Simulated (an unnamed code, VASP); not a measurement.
**HfGa2As2 in VASP and in the unnamed code**

```xyz
5
Lattice="4.2122 0.0000 0.0000 -2.1061 3.6479 0.0000 0.0000 0.0000 7.9113" Properties=species:S:1:pos:R:3 pbc="T T T"
Hf    0.0000    0.0000    0.2829
Ga    0.0000    2.4319    7.3064
Ga    2.1061    1.2160    7.3064
As    0.0000    2.4319    1.5775
As    2.1061    1.2160    1.5775
```

Alike in both runs: task single point; functional PBE; k mesh 6 × 6 × 2; occupations gaussian, width 0.1 eV; no spin polarisation.

|  | VASP | unnamed code |
| --- | --- | --- |
| version | VASP 6.6.1 | unnamed code |
| potentials or method | VASP PAW PBE potentials, release 64 (Hf_pv, Ga_d, As) | scalar-relativistic, plane waves, PAW |
| plane-wave cutoff (eV) | 520 | 420 |
| valence electrons in the cell | 46 | 82 |

The unnamed code gave:

| Property | Result |
| --- | --- |
| gap on the k mesh at the Fermi level (eV) | none |
| rms of the force components (eV/Å) | 2.879 |

**Question.** Estimate VASP's values.

**Answer.** gap on the k mesh at the Fermi level (eV): none; rms of the force components (eV/Å): 2.919.

Atom by atom the forces differ by 0.045 eV/Å (rms over components). A gap of «none» marks a metal or a gap that the smearing closes. VASP's potentials hold 46 valence electrons a cell and the unnamed code's 82, so a difference there can come from the potentials and not from the codes.

The k mesh is coarse, so the values compare programs but aren't converged. Spin-orbit coupling is off throughout.

Run times:

|  | VASP | unnamed code |
| --- | --- | --- |
| wall time | not given | 4.2 s |
| run on | 1 core | 1 thread |
| processor | AMD EPYC 9R45 (Zen 5) | Intel Xeon 6975P-C (Granite Rapids) |
| launch command | `mpirun -np 1 vasp_std > vasp.out` | `dft run input.yaml --threads 1 --pin off --max-ram 2560MiB --backend cpu --events-out ev --progress --plain --runs-dir out` |

Each run was timed once on a shared host, so it is rough. A time includes anything else that the run computed. The unnamed code was a development build. These times show the scale of the cost.
